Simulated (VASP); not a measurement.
# InAs in VASP: a series of runs

Runs on InAs. Level: PBE. Tasks: single point, relaxation of cell and atoms.

All numbers are computed with VASP 6.6.1; they aren't measurements. Logs are shortened: lines on timing, memory, paths and dates and some standing lists are left out, and cuts for length are marked.

## (1) The cell of the first run

The structure is cubic, space group F-43m (No. 216). The conventional cell has a = 6.186 Å, b = 6.186 Å, c = 6.186 Å, α = 90.00°, β = 90.00°, γ = 90.00°. Within 3.5 Å of In (site symmetry -43m) lie 4 As at 2.68 Å. As (site symmetry -43m) has 4 In at 2.68 Å within 3.5 Å.

## (2) Single point, PBE

Contents of INCAR:

```
SYSTEM = InAs
PREC = Accurate
ENCUT = 520
EDIFF = 1E-6
ISMEAR = 0
SIGMA = 0.1
LREAL = .FALSE.
LASPH = .TRUE.
NELM = 80
ALGO = Normal
ISIF = 2
LWAVE = .FALSE.
LCHARG = .FALSE.
GGA = PE
NBANDS = 16
```

Contents of KPOINTS:

```
regular mesh
0
G
  16 16 16
  0 0 0
```

Contents of POSCAR:

```
InAs
1.0
    0.0000000000      3.0931893608      3.0931893608
    3.0931893608      0.0000000000      3.0931893608
    3.0931893608      3.0931893608      0.0000000000
In As
1 1
Direct
    0.0000000000      0.0000000000      0.0000000000
    0.2500000000      0.2500000000      0.2500000000
```

Potentials or basis: VASP PAW PBE potentials, release 64 (In_d, As).

Launch:

```console
cat potpaw_PBE.64/In_d/POTCAR potpaw_PBE.64/As/POTCAR > POTCAR
mpirun -np 1 vasp_std > vasp.out
```

OUTCAR:

```text
SYSTEM = InAs
   PREC = Accurate
   ENCUT = 520
   EDIFF = 1E-6
   ISMEAR = 0
   LREAL = .FALSE.
   LASPH = .TRUE.
   NELM = 80
   ISIF = 2
   GGA = PE

 ion  position               nearest neighbor table
   1  0.000  0.000  0.000-   2 2.68   2 2.68   2 2.68   2 2.68
   2  0.250  0.250  0.250-   1 2.68   1 2.68   1 2.68   1 2.68

  LATTYP: Found a face centered cubic cell.
 ALAT       =     6.1863787216

  Lattice vectors:

 A1 = (   0.0000000000,   3.0931893608,   3.0931893608)
 A2 = (   3.0931893608,   0.0000000000,   3.0931893608)
 A3 = (   3.0931893608,   3.0931893608,   0.0000000000)

Analysis of symmetry for initial positions (statically):
=====================================================================
 Subroutine PRICEL returns:
 Original cell was already a primitive cell.

 Routine SETGRP: Setting up the symmetry group for a
 face centered cubic supercell.

 Subroutine GETGRP returns: Found 24 space group operations
 (whereof 24 operations were pure point group operations)
 out of a pool of 48 trial point group operations.

The static configuration has the point symmetry T_d .

Analysis of symmetry for dynamics (positions and initial velocities):
=====================================================================
 Subroutine PRICEL returns:
 Original cell was already a primitive cell.

 Routine SETGRP: Setting up the symmetry group for a
 face centered cubic supercell.

 Subroutine GETGRP returns: Found 24 space group operations
 (whereof 24 operations were pure point group operations)
 out of a pool of 48 trial point group operations.

The dynamic configuration has the point symmetry T_d .

 Subroutine INISYM returns: Found 24 space group operations
 (whereof 24 operations are pure point group operations),
 and found     1 'primitive' translations

----------------------------------------------------------------------------------------

                                     Primitive cell

  volume of cell :      59.1902

  direct lattice vectors                    reciprocal lattice vectors
     0.000000000  3.093189361  3.093189361    -0.161645454  0.161645454  0.161645454
     3.093189361  0.000000000  3.093189361     0.161645454 -0.161645454  0.161645454
     3.093189361  3.093189361  0.000000000     0.161645454  0.161645454 -0.161645454

  length of vectors
     4.374430345  4.374430345  4.374430345     0.279978140  0.279978140  0.279978140

  position of ions in fractional coordinates (direct lattice)
     0.000000000  0.000000000  0.000000000
     0.250000000  0.250000000  0.250000000

  ion indices of the primitive-cell ions
   primitive index   ion index
                 1           1
                 2           2

----------------------------------------------------------------------------------------

 KPOINTS: regular mesh

Automatic generation of k-mesh.
 Grid dimensions read from file:
 generate k-points for:   16   16   16

 Generating k-lattice:

  Cartesian coordinates                     Fractional coordinates (reciprocal lattice)
    -0.010102841  0.010102841  0.010102841     0.062500000  0.000000000  0.000000000
     0.010102841 -0.010102841  0.010102841     0.000000000  0.062500000  0.000000000
     0.010102841  0.010102841 -0.010102841     0.000000000  0.000000000  0.062500000

  Length of vectors
     0.017498634  0.017498634  0.017498634

  Shift w.r.t. Gamma in fractional coordinates (k-lattice)
     0.000000000  0.000000000  0.000000000

 Subroutine IBZKPT returns following result:
 ===========================================

 Found    145 irreducible k-points:

 Following reciprocal coordinates:
            Coordinates               Weight
  0.000000  0.000000  0.000000      1.000000
  0.062500  0.000000  0.000000      8.000000
  0.125000  0.000000  0.000000      8.000000
  0.187500  0.000000  0.000000      8.000000
  0.250000  0.000000  0.000000      8.000000
  0.312500  0.000000  0.000000      8.000000
[... 16 lines left out ...]
 -0.125000  0.062500  0.000000     24.000000
 -0.062500  0.062500  0.000000     12.000000
[... 51 lines left out ...]
      4     -10.3201      2.00000
      5     -10.3201      2.00000
      6      -6.4031      2.00000
[... 8 lines left out ...]
     15      13.8731      0.00000
     16      13.8731      0.00000

 k-point     9 :       0.5000    0.0000    0.0000
  band No.  band energies     occupation
      1     -10.5184      2.00000
      2     -10.4009      2.00000
      3     -10.4009      2.00000
      4     -10.3195      2.00000
      5     -10.3195      2.00000
      6      -6.3336      2.00000
[... 8 lines left out ...]
     15      14.3390      0.00000
     16      14.3390      0.00000
[... 172 lines left out ...]
 k-point    19 :      -0.3750    0.0625    0.0000
  band No.  band energies     occupation
      1     -10.5110      2.00000
      2     -10.4018      2.00000
      3     -10.4012      2.00000
      4     -10.3226      2.00000
      5     -10.3203      2.00000
      6      -6.4919      2.00000
[... 8 lines left out ...]
     15      12.9491      0.00000
     16      14.0018      0.00000

 k-point    20 :      -0.3125    0.0625    0.0000
  band No.  band energies     occupation
      1     -10.4985      2.00000
      2     -10.4051      2.00000
      3     -10.4036      2.00000
      4     -10.3249      2.00000
      5     -10.3213      2.00000
      6      -6.7167      2.00000
[... 8 lines left out ...]
     15      12.3295      0.00000
     16      13.4050      0.00000

 k-point    21 :      -0.2500    0.0625    0.0000
  band No.  band energies     occupation
      1     -10.4825      2.00000
      2     -10.4096      2.00000
      3     -10.4072      2.00000
      4     -10.3266      2.00000
      5     -10.3226      2.00000
      6      -6.9636      2.00000
[... 8 lines left out ...]
     15      12.1585      0.00000
     16      13.0051      0.00000

 k-point    22 :      -0.1875    0.0625    0.0000
  band No.  band energies     occupation
      1     -10.4651      2.00000
      2     -10.4148      2.00000
      3     -10.4118      2.00000
      4     -10.3274      2.00000
      5     -10.3238      2.00000
      6      -7.1928      2.00000
[... 8 lines left out ...]
     15      12.2211      0.00000
     16      12.8488      0.00000

 k-point    23 :      -0.1250    0.0625    0.0000
  band No.  band energies     occupation
      1     -10.4488      2.00000
      2     -10.4197      2.00000
      3     -10.4168      2.00000
      4     -10.3273      2.00000
      5     -10.3246      2.00000
      6      -7.3786      2.00000
[... 8 lines left out ...]
     15      12.2284      0.00000
     16      12.5999      0.00000

 k-point    24 :      -0.0625    0.0625    0.0000
  band No.  band energies     occupation
      1     -10.4363      2.00000
      2     -10.4232      2.00000
      3     -10.4213      2.00000
      4     -10.3267      2.00000
      5     -10.3253      2.00000
      6      -7.5056      2.00000
[... 8 lines left out ...]
     15      12.4488      0.00000
     16      12.8366      0.00000

 [... further k-points ...]

------------------------ aborting loop because EDIFF is reached ----------------------------------------

  FORCE on cell =-STRESS in cart. coord.  units (eV):
  Direction    XX          YY          ZZ          XY          YZ          ZX
  --------------------------------------------------------------------------------------
  -------------------------------------------------------------------------------------
  Total        0.0150615      0.0150615      0.0150615      0.0000000      0.0000000     -0.0000000
  in kB        0.4076881      0.4076881      0.4076881      0.0000000      0.0000000     -0.0000000
  external PRESSURE =       0.4076881 kB  Pullay stress =       0.0000000 kB

 VOLUME and BASIS-vectors are now :
 -----------------------------------------------------------------------------
  energy-cutoff  :      520.00
  volume of cell :       59.19
      direct lattice vectors                 reciprocal lattice vectors
     0.000000000  3.093189361  3.093189361    -0.161645454  0.161645454  0.161645454
     3.093189361  0.000000000  3.093189361     0.161645454 -0.161645454  0.161645454
     3.093189361  3.093189361  0.000000000     0.161645454  0.161645454 -0.161645454

 POSITION                                       TOTAL-FORCE (eV/Angst)
 -----------------------------------------------------------------------------------
      0.00000      0.00000      0.00000        -0.000000     -0.000000     -0.000000
      1.54659      1.54659      1.54659         0.000000      0.000000      0.000000
 -----------------------------------------------------------------------------------
    total drift:                               -0.000000     -0.000000     -0.000000

  FREE ENERGIE OF THE ION-ELECTRON SYSTEM (eV)
  ---------------------------------------------------
  free  energy   TOTEN  =        -7.7199510222 eV

  energy  without entropy=       -7.7198751806  energy(sigma->0) =       -7.71991310
```

It took 2.5 min on 1 thread of Intel Xeon 8259CL, shared host; peak memory 0.31 GiB.

Results:

```yaml
Free_energy: -7.7200 eV
Pressure: 0.0 GPa
Band_gap_on_the_k_mesh: zero (filled and empty bands touch)
```

Levels at points of the mesh, in eV from the Fermi level:
```
           k point  band 7  band 8  band 9  band 10  band 11  band 12
(0.00, 0.00, 0.00)   -0.63   -0.09   -0.09    -0.09     3.78     3.78
(0.50, 0.00, 0.00)   -5.52   -0.98   -0.98     0.72     4.54     4.54
(0.50, 0.50, 0.00)   -5.65   -2.19   -2.19     1.57     1.95     8.67
```

Caveat: semilocal functionals underestimate gaps, and a narrow one can read as zero; spin-orbit coupling is left out, which moves the levels of the heavy elements.

## (3) Relaxation of cell and atoms, PBE

This run uses another cell than the first one, of 29.70 Å³/atom.

Contents of INCAR:

```
SYSTEM = InAs
PREC     = Accurate       ! precision mode
ENCUT    = 600            ! plane-wave cutoff, eV
EDIFF    = 1E-6           ! SCF threshold, eV
ISMEAR   = 0              ! smearing method
SIGMA    = 0.1            ! smearing width, eV
LREAL    = .FALSE.        ! projectors in reciprocal space
LASPH    = .TRUE.         ! aspherical terms in the spheres
NELM     = 60             ! most SCF steps
ALGO     = Normal         ! electronic algorithm
ISIF     = 3              ! what is computed and relaxed
LWAVE    = .FALSE.        ! write WAVECAR
LCHARG   = .FALSE.        ! write CHGCAR
GGA      = PE             ! functional
IBRION   = 2              ! ionic algorithm
NSW      = 100            ! ionic steps
EDIFFG   = -0.01          ! ionic threshold
```

Contents of KPOINTS:

```
Automatic mesh
0
G
  16 16 16
  0 0 0
```

Contents of POSCAR:

```
InAs
1.0
    0.0000000000      3.0967230011      3.0967230011
    3.0967230011      0.0000000000      3.0967230011
    3.0967230011      3.0967230011      0.0000000000
In As
1 1
Direct
    0.0000000000      0.0000000000      0.0000000000
    0.2500000000      0.2500000000      0.2500000000
```

Potentials or basis: VASP PAW PBE potentials, release 64 (In_d, As).

Launch:

```console
cat potpaw_PBE.64/In_d/POTCAR potpaw_PBE.64/As/POTCAR > POTCAR
mpirun -np 1 vasp_std > vasp.out
```

It took 4 min on 1 thread of Intel Xeon 8259CL, shared host; peak memory 0.33 GiB.

It converged, with:

- Free energy: -7.7200 eV
- Relaxed volume: 29.62 Å³/atom
- Relaxed cell: a = 4.375 Å, b = 4.375 Å, c = 4.375 Å, α = 60.00°, β = 60.00°, γ = 60.00°
- Space group after relaxing (to 0.1 Å): F-43m (No. 216)
- Energy gained by relaxing: 0.0 meV/atom
- Ionic steps: 2
- Pressure after relaxing: 0.0 GPa
- Band gap on the k mesh: zero (filled and empty bands touch)

Final structure:
```
In As
1.0
     0.00000    3.09394    3.09394
     3.09394    0.00000    3.09394
     3.09394    3.09394    0.00000
In As
1 1
Cartesian
  0.0000 3.0939 3.0939
  1.5470 1.5470 1.5470
```

Levels at points of the mesh, in eV from the Fermi level:
| k point | band 6 | band 7 | band 8 | band 9 | band 10 | band 11 | band 12 | band 13 |
| --- | --- | --- | --- | --- | --- | --- | --- | --- |
| (0.00, 0.00, 0.00) | -11.53 | -0.64 | -0.09 | -0.09 | -0.09 | 3.78 | 3.78 | 3.78 |
| (0.50, 0.00, 0.00) | -10.26 | -5.52 | -0.98 | -0.98 | 0.72 | 4.54 | 4.54 | 6.66 |
| (0.50, 0.50, 0.00) | -9.79 | -5.64 | -2.19 | -2.19 | 1.57 | 1.95 | 8.66 | 8.70 |

Caveat: semilocal functionals underestimate gaps, and a narrow one can read as zero; spin-orbit coupling is left out, which moves the levels of the heavy elements.

## (4) Single point, PBE

Contents of INCAR:

```
PREC = Accurate
ENCUT = 520
EDIFF = 1E-7
ISMEAR = 0
SIGMA = 0.2
LREAL = False
LASPH = True
NELM = 80
ALGO = Normal
ISIF = 2
LWAVE = False
LCHARG = True
GGA = PE
LELF = True
LVHAR = True
NBANDS = 46
```

Contents of KPOINTS:

```
Automatic mesh
0
Gamma
  6 4 4
```

Contents of POSCAR:

```
InAs
1.0
    3.0931893608      3.0931893608      0.0000000000
    3.0931893608     -3.0931893608      6.1863787216
    3.0931893608     -3.0931893608     -6.1863787216
In As
4 4
Direct
    0.5000000000      0.0000000000      0.5000000000
    0.0000000000      0.5000000000      0.5000000000
    0.0000000000      0.0000000000      1.0000000000
    0.5000000000      0.5000000000      1.0000000000
    0.5000000000      0.1250000000      0.8750000000
    0.0000000000      0.6250000000      0.8750000000
    0.0000000000      0.1250000000      0.3750000000
    0.5000000000      0.6250000000      0.3750000000
```

Launch:

```console
cat potpaw_PBE.64/In_d/POTCAR potpaw_PBE.64/As/POTCAR > POTCAR
mpirun -np 1 vasp_std > vasp.out
```

It took 9.3 min on 1 thread of Intel Xeon 8259CL, shared host; peak memory 0.47 GiB.

The run converged. Its results:

| Item | Value |
| --- | --- |
| Free energy | -30.8637 eV |
| Pressure | 0.1 GPa |
| Band gap on the k mesh | zero (filled and empty bands touch) |

Levels at points of the mesh, in eV from the Fermi level:
| k point | band 32 | band 33 | band 34 | band 35 | band 36 | band 37 | band 38 | band 39 | band 40 | band 41 |
| --- | --- | --- | --- | --- | --- | --- | --- | --- | --- | --- |
| (0.00, 0.00, 0.00) | -1.00 | -1.00 | -0.65 | -0.11 | -0.11 | -0.11 | 0.70 | 0.70 | 1.54 | 1.93 |
| (0.50, 0.00, 0.00) | -2.69 | -2.67 | -2.67 | -1.05 | -1.05 | 2.31 | 2.31 | 3.80 | 3.80 | 4.15 |
| (0.00, 0.50, 0.00) | -1.69 | -0.62 | -0.62 | -0.62 | -0.62 | 0.96 | 0.96 | 2.13 | 2.13 | 3.94 |
| (0.50, 0.50, 0.00) | -2.60 | -1.69 | -1.69 | -1.69 | -1.69 | 2.13 | 2.13 | 2.13 | 2.13 | 3.94 |
| (0.00, 0.50, 0.50) | -1.39 | -1.39 | -1.39 | -1.05 | -1.05 | 2.18 | 2.18 | 2.31 | 2.31 | 2.48 |
| (0.50, 0.50, 0.50) | -2.21 | -1.00 | -1.00 | -1.00 | -1.00 | 0.70 | 0.70 | 1.54 | 1.54 | 1.93 |

Caveat: semilocal functionals underestimate gaps, and a narrow one can read as zero; spin-orbit coupling is left out, which moves the levels of the heavy elements.

## (5) Single point, PBE

Contents of INCAR:

```
SYSTEM = InAs
ALGO     = Normal         ! electronic algorithm
EDIFF    = 1E-6           ! SCF threshold, eV
ENCUT    = 520            ! plane-wave cutoff, eV
GGA      = PE             ! functional
ISIF     = 2              ! what is computed and relaxed
ISMEAR   = 0              ! smearing method
LASPH    = .TRUE.         ! aspherical terms in the spheres
LCHARG   = .FALSE.        ! write CHGCAR
LREAL    = .FALSE.        ! projectors in reciprocal space
LWAVE    = .FALSE.        ! write WAVECAR
NBANDS   = 46             ! bands
NELM     = 80             ! most SCF steps
PREC     = Accurate       ! precision mode
SIGMA    = 0.2            ! smearing width, eV
```

Contents of KPOINTS:

```
k-points
0
G
  6 4 4
  0 0 0
```

Contents of POSCAR:

```
InAs
1.0
    3.0964621879      3.0963910721      0.0001620348
    3.0949674491     -3.0945358465      6.1807052993
    3.0930918397     -3.0934807522     -6.1793044973
In As
4 4
Direct
    0.5001486328      0.0000643741      0.5000661452
   -0.0000765152      0.4999722986      0.4998629261
   -0.0002507899     -0.0000495683      0.9999700509
    0.5002112364      0.5000543614      0.9999616064
    0.4997681158      0.1250228434      0.8751259770
    0.0001654207      0.6249395345      0.8749385045
    0.0001014779      0.1249595141      0.3750522244
    0.4999324216      0.6250366422      0.3750225652
```

Launch:

```console
cat potpaw_PBE.64/In_d/POTCAR potpaw_PBE.64/As/POTCAR > POTCAR
mpirun -np 1 vasp_std > vasp.out
```

It took 15 min on 1 thread of Intel Xeon 8259CL, shared host; peak memory 0.6 GiB.

It converged, with:

```yaml
Free_energy: -30.8638 eV
Pressure: 0.1 GPa
Band_gap_on_the_k_mesh: 0.01 eV
```

Levels at points of the mesh, in eV from the valence-band top:
| k point | band 34 | band 35 | band 36 | band 37 | band 38 | band 39 |
| --- | --- | --- | --- | --- | --- | --- |
| (0.00, 0.00, 0.00) | -0.54 | 0.00 | 0.00 | 0.01 | 0.81 | 0.81 |
| (0.50, 0.00, 0.00) | -2.55 | -0.94 | -0.94 | 2.42 | 2.42 | 3.92 |
| (0.00, 0.50, 0.00) | -0.52 | -0.51 | -0.51 | 1.07 | 1.07 | 2.23 |
| (0.50, 0.50, 0.00) | -1.58 | -1.58 | -1.58 | 2.24 | 2.24 | 2.24 |
| (0.00, 0.00, 0.50) | -0.52 | -0.51 | -0.51 | 1.07 | 1.07 | 2.23 |
| (0.50, 0.00, 0.50) | -1.58 | -1.58 | -1.58 | 2.24 | 2.24 | 2.24 |
| (0.00, 0.50, 0.50) | -1.28 | -0.95 | -0.95 | 2.28 | 2.28 | 2.41 |
| (0.50, 0.50, 0.50) | -0.89 | -0.89 | -0.88 | 0.81 | 0.82 | 1.66 |

Caveat: the smearing spreads over this small gap; semilocal functionals underestimate gaps, and a narrow one can read as zero; spin-orbit coupling is left out, which moves the levels of the heavy elements.

## (6) Summary

| task | cell | k mesh | cutoff (eV) | smearing | gap on the mesh (eV) | pressure (GPa) |
| --- | --- | --- | --- | --- | --- | --- |
| single point | a = 4.374 Å, angles 60.0°, 2 atoms, atomic positions A | 16 × 16 × 16 | 520 | gaussian 0.1 eV | none | 0.0 |
| relaxation of cell and atoms | relaxed from a = 4.379 Å, angles 60.0°, 2 atoms, atomic positions A | 16 × 16 × 16 | 600 | gaussian 0.1 eV | none | 0.0 |
| single point | a = 4.374, b = 7.577, c = 7.577 Å, angles 109.5, 90.0, 90.0°, 8 atoms, atomic positions B | 6 × 4 × 4 | 520 | gaussian 0.2 eV | none | 0.1 |
| single point | a = 4.379, b = 7.573, c = 7.571 Å, angles 109.4, 90.0, 90.0°, 8 atoms, atomic positions C | 6 × 4 × 4 | 520 | gaussian 0.2 eV | 0.01 | 0.1 |

Alike in all rows: level PBE; potentials or basis VASP PAW PBE potentials, release 64 (In_d, As); no spin polarisation.

Caveats: semilocal functionals underestimate gaps, and a narrow one can read as zero; spin-orbit coupling is left out, which moves the levels of the heavy elements; the smearing spreads over this small gap (at least some runs).

Absolute energies hang on the potentials; compare differences alone.
